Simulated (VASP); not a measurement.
# BeH2O2 (P2_12_12_1) in VASP: a series of runs, part 3 of 4

VASP 6.6.1. Earlier steps stand in the parts before.

## Step 4: Electric field gradients, r2SCAN (x and y stretched by +1 %)

POSCAR

```
BeH2O2
1.0
    4.5789360000      0.0000000000      0.0000000000
    0.0000000000      4.6717550000      0.0000000000
    0.0000000000      0.0000000000      7.0384000000
Be H O
4 8 8
Direct
    0.0364798067      0.7002019792      0.6260597783
    0.4635201933      0.2997980208      0.1260597783
    0.5364798067      0.7997980208      0.3739402217
    0.9635201933      0.2002019792      0.8739402217
    0.2726927173      0.0931750884      0.5686851651
    0.2273072827      0.9068249116      0.0686851651
    0.7726927173      0.4068249116      0.4313148349
    0.7273072827      0.5931750884      0.9313148349
    0.3531494969      0.4245371716      0.7819456212
    0.1468505031      0.5754628284      0.2819456212
    0.8531494969      0.0754628284      0.2180543788
    0.6468505031      0.9245371716      0.7180543788
    0.1824436033      0.1102862825      0.0495002097
    0.3175563967      0.8897137175      0.5495002097
    0.6824436033      0.3897137175      0.9504997903
    0.8175563967      0.6102862825      0.4504997903
    0.1557047981      0.4080398226      0.7286911842
    0.3442952019      0.5919601774      0.2286911842
    0.6557047981      0.0919601774      0.2713088158
    0.8442952019      0.9080398226      0.7713088158
```

INCAR.step1

```
PREC = Accurate
ENCUT = 520
ISMEAR = -1
SIGMA = 0.02
LREAL = Auto
LASPH = True
NELM = 100
NBANDS = 48
GGA = PE
ALGO = Normal
EDIFF = 1E-4
LWAVE = True
LCHARG = False
```

INCAR.step2

```
PREC = Accurate
ENCUT = 520
EDIFF = 1E-8
ISMEAR = -1
SIGMA = 0.02
LREAL = Auto
LASPH = True
NELM = 100
ALGO = Normal
ISIF = 2
LWAVE = False
LCHARG = False
METAGGA = R2SCAN
LMIXTAU = True
LEFG = True
NBANDS = 48
ISTART = 1
```

KPOINTS

```
Automatic mesh
0
Gamma
  5 5 3
```

Potentials or basis: VASP PAW PBE potentials, release 64 (Be, H, O).

Started as:

```bash
$ cat potpaw_PBE.64/Be/POTCAR potpaw_PBE.64/H/POTCAR potpaw_PBE.64/O/POTCAR > POTCAR
$ cp INCAR.step1 INCAR
$ mpirun -np 1 vasp_std > vasp.out
$ cp INCAR.step2 INCAR
$ mpirun -np 1 vasp_std > vasp.out
```

OUTCAR:

```text
PREC = Accurate
   ENCUT = 520
   EDIFF = 1E-8
   ISMEAR = -1
   LREAL = Auto
   LASPH = True
   NELM = 100
   ISIF = 2
   METAGGA = R2SCAN
   ISTART = 1

 ion  position               nearest neighbor table
   1  0.036  0.700  0.626-  17 1.64  16 1.65  14 1.65  20 1.66
   2  0.464  0.300  0.126-  18 1.64  15 1.65  13 1.65  19 1.66
   3  0.536  0.800  0.374-  19 1.64  14 1.65  16 1.65  18 1.66
   4  0.964  0.200  0.874-  20 1.64  13 1.65  15 1.65  17 1.66
   5  0.273  0.093  0.569-  14 0.98
   6  0.227  0.907  0.069-  13 0.98
   7  0.773  0.407  0.431-  16 0.98
   8  0.727  0.593  0.931-  15 0.98
   9  0.353  0.425  0.782-  17 0.98
  10  0.147  0.575  0.282-  18 0.98
  11  0.853  0.075  0.218-  19 0.98
  12  0.647  0.925  0.718-  20 0.98
  13  0.182  0.110  0.050-   6 0.98   4 1.65   2 1.65
  14  0.318  0.890  0.550-   5 0.98   3 1.65   1 1.65
  15  0.682  0.390  0.950-   8 0.98   2 1.65   4 1.65
  16  0.818  0.610  0.450-   7 0.98   1 1.65   3 1.65
  17  0.156  0.408  0.729-   9 0.98   1 1.64   4 1.66
  18  0.344  0.592  0.229-  10 0.98   2 1.64   3 1.66
  19  0.656  0.092  0.271-  11 0.98   3 1.64   2 1.66
  20  0.844  0.908  0.771-  12 0.98   4 1.64   1 1.66

  LATTYP: Found a simple orthorhombic cell.
 ALAT       =     4.5789360000
 B/A-ratio  =     1.0202708664
 C/A-ratio  =     1.5371256554

  Lattice vectors:

 A1 = (   4.5789360000,   0.0000000000,   0.0000000000)
 A2 = (   0.0000000000,   4.6717550000,   0.0000000000)
 A3 = (   0.0000000000,   0.0000000000,   7.0384000000)

Analysis of symmetry for initial positions (statically):
=====================================================================
 Subroutine PRICEL returns:
 Original cell was already a primitive cell.

 Routine SETGRP: Setting up the symmetry group for a
 simple orthorhombic supercell.

 Subroutine GETGRP returns: Found  4 space group operations
 (whereof  1 operations were pure point group operations)
 out of a pool of  8 trial point group operations.

The static configuration has the point symmetry C_1 .
 The point group associated with its full space group is D_2 .

Analysis of symmetry for dynamics (positions and initial velocities):
=====================================================================
 Subroutine PRICEL returns:
 Original cell was already a primitive cell.

 Routine SETGRP: Setting up the symmetry group for a
 simple orthorhombic supercell.

 Subroutine GETGRP returns: Found  4 space group operations
 (whereof  1 operations were pure point group operations)
 out of a pool of  8 trial point group operations.

The dynamic configuration has the point symmetry C_1 .
 The point group associated with its full space group is D_2 .

 Subroutine INISYM returns: Found  4 space group operations
 (whereof  1 operations are pure point group operations),
 and found     1 'primitive' translations

----------------------------------------------------------------------------------------

[... 151 lines left out ...]
   LRPA    =     F    only Hartree local field effects (RPA)
 non-spin polarized calculation
  energy-cutoff  :      520.00
  volume of cell :      150.56
 maximum number of plane-waves:      4078
 NGX is ok and might be reduce to    36
   NGX = 17   NGY = 17   NGZ = 27

 number of electron      64.0000004 magnetization

 Free energy of the ion-electron system (eV)
  ---------------------------------------------------
  ext. energy  EPLUGINS =         0.00000000
  ---------------------------------------------------
  free energy    TOTEN  =      -129.36303752 eV

  energy without entropy =     -129.36303752  energy(sigma->0) =     -129.36303752

 E-fermi :  -0.4955     XC(G=0):  -9.6779

 val. band max:       -0.9224235217   @ k =   0.0000   0.0000   0.0000
 cond. band min:       5.0694478724   @ k =   0.0000   0.0000   0.0000
 fundamental gap:      5.9918713942
 Fermi energy:        -0.4955378945

 k-point     1 :       0.0000    0.0000    0.0000
  band No.  band energies     occupation
      1     -20.4965      2.00000
      2     -19.7998      2.00000
      3     -19.6345      2.00000
      4     -19.2726      2.00000
      5     -19.2457      2.00000
      6     -19.2176      2.00000
[... 835 lines left out ...]
     43      12.1982      0.00000
     44      12.3965      0.00000
 [bands above 44 left out]

------------------------ aborting loop because EDIFF is reached ----------------------------------------

  FORCE on cell =-STRESS in cart. coord.  units (eV):
  Direction    XX          YY          ZZ          XY          YZ          ZX
  --------------------------------------------------------------------------------------
  -------------------------------------------------------------------------------------
  Total       -3.9153359     -3.6898401     -2.5644844      0.0000000      0.0000000      0.0000000
  in kB      -41.6640068    -39.2644532    -27.2892791      0.0000000      0.0000000      0.0000000
  external PRESSURE =     -36.0725797 kB  Pullay stress =       0.0000000 kB

 VOLUME and BASIS-vectors are now :
 -----------------------------------------------------------------------------
  energy-cutoff  :      520.00
  volume of cell :      150.56
      direct lattice vectors                 reciprocal lattice vectors
     4.578936000  0.000000000  0.000000000     0.218391347  0.000000000  0.000000000
     0.000000000  4.671755000  0.000000000     0.000000000  0.214052321  0.000000000
     0.000000000  0.000000000  7.038400000     0.000000000  0.000000000  0.142077745

 POSITION                                       TOTAL-FORCE (eV/Angst)
 -----------------------------------------------------------------------------------
      0.16704      3.27117      4.40646         0.031484     -0.014271      0.009050
      2.12243      1.40058      0.88726        -0.031484      0.014271      0.009050
      2.45651      3.73646      2.63194         0.031484      0.014271     -0.009050
      4.41190      0.93529      6.15114        -0.031484     -0.014271     -0.009050
      1.24864      0.43529      4.00263         0.053323     -0.267881     -0.016226
      1.04083      4.23646      0.48343        -0.053323      0.267881     -0.016226
[... 12 lines left out ...]
      3.00243      0.42962      1.90958         0.128581     -0.075632     -0.060025
      3.86597      4.24214      5.42878        -0.128581      0.075632     -0.060025
 -----------------------------------------------------------------------------------
    total drift:                               -0.000000      0.000000      0.000000

  FREE ENERGIE OF THE ION-ELECTRON SYSTEM (eV)
  ---------------------------------------------------
  free  energy   TOTEN  =      -129.3630375194 eV

  energy  without entropy=     -129.3630375194  energy(sigma->0) =     -129.36303752

 Electric field gradients (V/A^2)
---------------------------------------------------------------------
 ion       V_xx      V_yy      V_zz      V_xy      V_xz      V_yz
---------------------------------------------------------------------
   1      -0.250    -0.664     0.914     0.099    -0.452     0.224
   2      -0.250    -0.664     0.914     0.099     0.452    -0.224
   3      -0.250    -0.664     0.914    -0.099     0.452     0.224
   4      -0.250    -0.664     0.914    -0.099    -0.452    -0.224
   5     -15.323    33.001   -17.679   -10.018    -2.026     5.945
   6     -15.323    33.001   -17.679   -10.018     2.026    -5.945
[... 12 lines left out ...]
  19      87.107   -45.817   -41.290   -16.539   -53.781   -17.491
  20      87.107   -45.817   -41.290   -16.539    53.781    17.491
---------------------------------------------------------------------

 Electric field gradients after diagonalization (V/A^2)
 (convention: |V_zz| > |V_xx| > |V_yy|)
----------------------------------------------------------------------
 ion       V_xx      V_yy      V_zz     asymmetry (V_yy - V_xx)/ V_zz
----------------------------------------------------------------------
   1      -0.760    -0.327     1.088       0.398
   2      -0.760    -0.327     1.088       0.398
   3      -0.760    -0.327     1.088       0.398
   4      -0.760    -0.327     1.088       0.398
   5     -18.845   -16.877    35.722       0.055
   6     -18.845   -16.877    35.722       0.055
[... 12 lines left out ...]
  19     -76.830   -30.436   107.266       0.433
  20     -76.830   -30.436   107.266       0.433
----------------------------------------------------------------------

           NMR quadrupolar parameters

 Cq : quadrupolar parameter    Cq=e*Q*V_zz/h
 eta: asymmetry parameters     (V_yy - V_xx)/ V_zz
 Q  : nuclear electric quadrupole moment in mb (millibarn)
----------------------------------------------------------------------
 ion       Cq(MHz)       eta       Q (mb)
----------------------------------------------------------------------
   1       0.003       0.398       1.000
   2       0.003       0.398       1.000
   3       0.003       0.398       1.000
   4       0.003       0.398       1.000
   5       0.086       0.055       1.000
   6       0.086       0.055       1.000
[... 12 lines left out ...]
  19       0.259       0.433       1.000
  20       0.259       0.433       1.000
----------------------------------------------------------------------
```

Run time: 6.2 min. Hardware: 1 thread of AMD EPYC 9R45 (Zen 5), shared host; peak memory 0.29 GiB.

What came out:

```yaml
Free_energy: -129.3630 eV
Pressure: -3.6 GPa
Largest_force: 0.274 eV/Å
Band_gap_on_the_k_mesh: 5.99 eV
Largest_electric_field_gradient_by_atom: Be +1.1; H +35.7, +35.6 (each value once); O +108.5, +107.3 (each value once) V/Å²
```

Forces on the atoms (eV/Å):
```
Be   0.031 -0.014  0.009
Be  -0.031  0.014  0.009
Be   0.031  0.014 -0.009
Be  -0.031 -0.014 -0.009
H    0.053 -0.268 -0.016
H   -0.053  0.268 -0.016
H    0.053  0.268  0.016
H   -0.053 -0.268  0.016
H   -0.202 -0.035 -0.067
H    0.202  0.035 -0.067
H   -0.202  0.035  0.067
H    0.202 -0.035  0.067
O    0.092 -0.192  0.071
O   -0.092  0.192  0.071
O    0.092  0.192 -0.071
O   -0.092 -0.192 -0.071
O    0.129  0.076  0.060
O   -0.129 -0.076  0.060
O    0.129 -0.076 -0.060
O   -0.129  0.076 -0.060
```

Stress tensor (GPa, compression positive):
```
-4.17  0.00  0.00
 0.00 -3.93  0.00
 0.00  0.00 -2.73
```

Electric field gradients, principal values (V/Å²):
```
atom    least   middle  greatest (by size)
1 Be   -0.327   -0.760               1.088
2 Be   -0.327   -0.760               1.088
3 Be   -0.327   -0.760               1.088
4 Be   -0.327   -0.760               1.088
 5 H  -16.877  -18.845              35.722
 6 H  -16.877  -18.845              35.722
 7 H  -16.877  -18.845              35.722
 8 H  -16.877  -18.845              35.722
 9 H  -16.928  -18.651              35.579
10 H  -16.928  -18.651              35.579
11 H  -16.928  -18.651              35.579
12 H  -16.928  -18.651              35.579
13 O  -29.616  -78.871             108.487
14 O  -29.616  -78.871             108.487
15 O  -29.616  -78.871             108.487
16 O  -29.616  -78.871             108.487
17 O  -30.436  -76.830             107.266
18 O  -30.436  -76.830             107.266
19 O  -30.436  -76.830             107.266
20 O  -30.436  -76.830             107.266
```

Caveat: the cell differs from its parent crystal (x and y stretched by +1 %); the cell stands under tension; without QUAD_EFG the Cq values of the log hold for a quadrupole moment of 1 mb, not for the nuclei; the PAW data sets were made with another functional, which shifts forces and pressure a little. A k mesh can miss the band edges.

(Continued in part 4 of 4.)
